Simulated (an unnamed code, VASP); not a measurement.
## HfO2: VASP beside the unnamed code

File INCAR:

```
PREC = Accurate ; ENCUT = 600
EDIFF = 1E-6 ; ISMEAR = -1
SIGMA = 0.05 ; LREAL = F
LASPH = T ; NELM = 150
ALGO = Normal ; ISIF = 3
LWAVE = F ; LCHARG = F
LMAXMIX = 4 ; LDAU = T
LDAUTYPE = 2 ; LDAUL = 2 -1
LDAUU = 2 0 ; LDAUJ = 0 0
LDAUPRINT = 1 ; GGA = PE
IBRION = 2 ; NSW = 60
EDIFFG = -0.01
```

KPOINTS

```
regular mesh
0
Gamma
  8 8 5
```

The input POSCAR:

```
HfO2
1.0
    3.5580193300      0.0000000000      0.0000000000
    0.0000000000      3.5580193300      0.0000000000
    0.0000000000      0.0000000000      5.1718612100
Hf O
2 4
Direct
    0.0000000000      0.0000000000      0.0000000000
    0.5000000000      0.5000000000      0.5000000000
    0.0000000000      0.5000000000      0.1972078800
    0.5000000000      0.0000000000      0.3027921200
    0.5000000000      0.0000000000      0.8027921200
    0.0000000000      0.5000000000      0.6972078800
```

File input.yaml:

```yaml
crystal:
  lattice:
    - [3.55801933, 0.0, 0.0]
    - [0.0, 3.55801933, 0.0]
    - [0.0, 0.0, 5.17186121]
  atoms:
    - { symbol: Hf, position: [0.0, 0.0, 0.0] }
    - { symbol: Hf, position: [0.5, 0.5, 0.5] }
    - { symbol: O, position: [0.0, 0.5, 0.19720788] }
    - { symbol: O, position: [0.5, 0.0, 0.30279212] }
    - { symbol: O, position: [0.5, 0.0, 0.80279212] }
    - { symbol: O, position: [0.0, 0.5, 0.69720788] }
hamiltonian:
  xc: pbe
  pseudopotentials: { kind: paw }
  hubbard: { sites: [{ species: Hf, l: d, u_eff: 2.0 }] }
kpoints:
  mp_grid: { grid: [8, 8, 5] }
scf:
  occupations: { method: fermi_dirac, width: 0.05 }
output:
  forces: true
  stress: true
  eigenvalues: true
relax:
  f_tol: 0.01
  max_steps: 40
  cell: { stress_tol: 0.05 }
```

Alike in both runs: task relaxation of cell and atoms; functional PBE; k mesh 8 × 8 × 5; occupations fermi-dirac, width 0.05 eV; no spin polarisation; Hubbard terms Hf d U = 2.0 eV.

|  | VASP | unnamed code |
| --- | --- | --- |
| version | VASP 6.6.1 | unnamed code |
| potentials or method | VASP PAW PBE potentials, release 64 (Hf_pv, O) | unnamed-code PAW |
| plane-wave cutoff (eV) | 600 | 420 |
| valence electrons in the cell | 44 | 76 |

The unnamed code gave:

- gap on the k mesh at the Fermi level, each at its own relaxed structure (eV): 4.88
- relaxed volume (Å³/atom): 11.47
- relaxed length of the cell vector where the two differ most in proportion (Å): 5.257

**Question.** Which values does VASP return?

**Answer.** gap on the k mesh at the Fermi level, each at its own relaxed structure (eV): 4.70; relaxed volume (Å³/atom): 11.34; relaxed length of the cell vector where the two differ most in proportion (Å): 5.209.

The programs project onto different local orbitals, so the same U acts differently, and such runs can settle in different states. VASP's potentials hold 44 valence electrons a cell and the unnamed code's 76, so a difference there can come from the potentials and not from the codes.

Neither program's run includes spin-orbit coupling. Noted on the unnamed code's run: odd divisions of the mesh miss points on the zone boundary, where band edges often lie, so the gap on the mesh can be too wide; the plane-wave basis is chosen anew once the cell has moved, so the energies of steps on either side of that aren't comparable.

How long it took:

- unnamed code: 39 s of wall time on 2 threads of an Arm Neoverse V2, started by `dft run input.yaml --threads 2 --pin off --max-ram 5632MiB --backend cpu --events-out ev --progress --plain --runs-dir out`.

Each time is that of a single run on a host shared with other jobs, which can slow it. The unnamed code's time covers its whole relaxation, of 8 steps. The unnamed code was a development build. These times show the scale of the cost.
